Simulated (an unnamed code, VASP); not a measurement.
**One calculation of Zn16S17, two programs**

```xyz
33
Lattice="3.8473 6.6637 0.0000 -3.8473 6.6637 0.0000 0.0000 4.4425 12.5932" Properties=species:S:1:pos:R:3 pbc="T T T"
Zn    0.0222    8.9246    9.4942
Zn   -1.9124   12.2550    9.4491
Zn    1.8925   12.2635    9.4524
Zn    0.0270   15.5877    9.3806
Zn   -0.0649    4.3842   12.4489
Zn   -1.9659    7.8717   12.5210
Zn    2.2987    7.7359   12.4867
Zn    0.0325   11.0424   12.6173
Zn   -0.0714    8.9253    3.1829
Zn    1.8651    5.5757    3.1285
Zn   -2.0461    5.6967    3.1220
Zn   -0.2417    2.4416    3.5675
Zn   -0.0616   13.3958    6.2859
Zn    1.8186   10.1053    6.4450
Zn   -1.9179   10.0686    6.3491
Zn   -0.0358    6.7067    6.2919
S     0.2543    8.8042    0.8418
S     1.9937    5.5000    0.7480
S    -1.9725    5.6100    0.7518
S     0.9540    1.6868    0.9171
S    -0.1270   13.4661    3.9423
S     1.6511   10.2089    4.1424
S    -1.9680   10.0588    4.0238
S    -0.0654    6.6970    3.9324
S    -0.0479    8.9048    7.1649
S    -1.9568   12.2840    7.1085
S     1.8658   12.3347    7.1271
S    -0.0422   15.6298    7.0598
S    -0.0140    4.4789   10.1446
S    -1.9080    7.8137   10.2323
S     1.9789    7.8147   10.1975
S    -0.0031   11.1396   10.2607
S    -0.2469    3.2967    1.4036
```

Alike in both runs: functional PBE; k mesh 2 × 2 × 2; occupations gaussian, width 0.01 eV; no spin polarisation.

The unnamed code relaxed the structure, and its values are those at the end. VASP's run is a single point on that final structure, the one shown.

```csv
,VASP,unnamed code
version,VASP 6.6.1,unnamed code
potentials or method,"VASP PAW PBE potentials, release 64 (Zn, S)","scalar-relativistic, plane waves, PAW"
plane-wave cutoff (eV),520,420
valence electrons in the cell,294,294
```

```csv
,VASP,unnamed code,unnamed code less VASP
gap on the k mesh at the Fermi level (eV),1.22,1.22,-0.001
least direct gap on the mesh (eV),1.85,1.85,-0.001
rms of the force components (eV/Å),0.019,0.004,-0.0150
```

The k mesh is coarse, so the values compare programs but aren't converged.

How long it took:

|  | unnamed code | VASP |
| --- | --- | --- |
| wall time | 236 s | not given |
| run on | 4 threads | 4 cores (one MPI rank each) |
| processor | Intel Xeon 6975P-C (Granite Rapids) | virtual AMD Turin |
| launch command | `dft run input.yaml --threads 4 --pin off --max-ram 10240MiB --backend cpu --events-out ev --progress --plain --runs-dir out` | `mpirun -np 4 vasp_std > vasp.out` |

Each run was timed once on a host shared with other jobs, which can slow it. The unnamed code's time covers its whole relaxation, of 22 steps. The unnamed code was a development build. These times show the scale of the cost.
